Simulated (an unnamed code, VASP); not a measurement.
## Si3C: VASP beside the unnamed code

```
C Si
1.0
     0.00000   -2.38921   -2.38921
    -2.38921    0.00000   -2.38921
     2.63764    2.63764   -5.02685
C Si
1 3
Direct
  0.50076 0.50076 0.49771
  0.00466 0.00466 0.98603
  0.60809 0.60809 0.17574
  0.13649 0.13649 0.59053
```

Alike in both runs: functional PBE; k mesh 6 × 6 × 6; occupations gaussian, width 0.1 eV; no spin polarisation.

The unnamed code relaxed the structure, and its values are those at the end. VASP's run is a single point on that final structure, the one shown.

|  | VASP | unnamed code |
| --- | --- | --- |
| version | VASP 6.6.1 | unnamed code |
| potentials or method | VASP PAW PBE potentials, release 64 (C, Si) | scalar-relativistic, plane waves, PAW |
| plane-wave cutoff (eV) | 600 | 420 |
| valence electrons in the cell | 16 | 16 |

```tsv
	VASP	unnamed code	unnamed code less VASP
gap on the k mesh at the Fermi level (eV)	none	none	-
pressure (GPa)	-0.2	-0.1	+0.10
rms of the force components (eV/Å)	0.015	0.016	+0.0008
```

A gap of «none» marks a metal or a gap that the smearing closes.

The k mesh is coarse, so the values compare programs but aren't converged.

Time and hardware:

- unnamed code: 12 s of wall time on 2 threads of an Intel Xeon Platinum 8259CL (Skylake/Cascade Lake), started by `dft run input.yaml --threads 2 --pin off --max-ram 5120MiB --backend cpu --events-out ev --progress --plain --runs-dir out`.

Each time is that of a single run on a host shared with other jobs, which can slow it. The unnamed code's time covers its whole relaxation, of 6 steps. The unnamed code was a development build.
